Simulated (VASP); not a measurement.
Write the native input for VASP 6.6.1 that does the following.

- Task: single point
- Functional: PBE
- Dispersion: D4
- Potentials or basis: VASP PAW PBE potentials, release 64 (Ag, La, Sb)
- Cutoff: 520 eV
- k mesh: 3 × 3 × 2
- Occupations: gaussian, width 0.1 eV
- Spin: no spin polarisation
- Dipole correction: no
- Further INCAR settings: ALGO = Normal; EDIFF = 1e-06; NBANDS = 44

The structure of La2Ag2Sb5 (a cell with a defect) lies in POSCAR:

```
La2Ag2Sb5
1.0
    4.3806900000     -0.0044630000      0.0080240000
   -0.0044630000      4.3568010000     -0.0222230000
    0.0198560000     -0.0549950000     10.7896410000
Ag La Sb
2 2 5
Direct
    0.7580789279      0.2321832601      0.9832521752
    0.2668413508      0.7378262660     -0.0053041081
    0.2320614582      0.2635016340      0.7668059332
    0.7720301410      0.7729280631      0.2226963817
    0.2336676866      0.2332096605      0.3251972581
    0.7559105975      0.7693037359      0.6880744976
    0.7571683341      0.2429859065      0.5034093680
    0.2540639151      0.7319568204      0.4975055859
    0.1943646472      0.2383157126      0.1074404151
```

One way to write it, as run:

INCAR

```
  PREC = Accurate
  ENCUT = 520
  EDIFF = 1E-6
  ISMEAR = 0
  SIGMA = 0.1
  LREAL = F
  LASPH = T
  NELM = 100
  ALGO = Normal
  ISIF = 2
  LWAVE = F
  LCHARG = T
  GGA = PE
  IVDW = 13
  LELF = T
  LVHAR = T
  NBANDS = 44
```

KPOINTS

```
Automatic mesh
0
Gamma
  3 3 2
```

Potentials or basis: VASP PAW PBE potentials, release 64 (Ag, La, Sb).

Run with:

```bash
$ cat potpaw_PBE.64/Ag/POTCAR potpaw_PBE.64/La/POTCAR potpaw_PBE.64/Sb/POTCAR > POTCAR
$ mpirun -np 1 vasp_std > vasp.out
```

Results of the run:

The pressure is 21.5 GPa. The largest force is 5.142 eV/Å. The dispersion energy per atom is -0.570 eV.

Caveat: the k points lie up to 0.48 Å⁻¹ apart.

Run time: 2.5 min on 1 thread of Intel(R) Xeon(R) Platinum 8259CL CPU @ 2.50GHz (Skylake/Cascade Lake), on a shared host, peak memory 0.34 GiB.
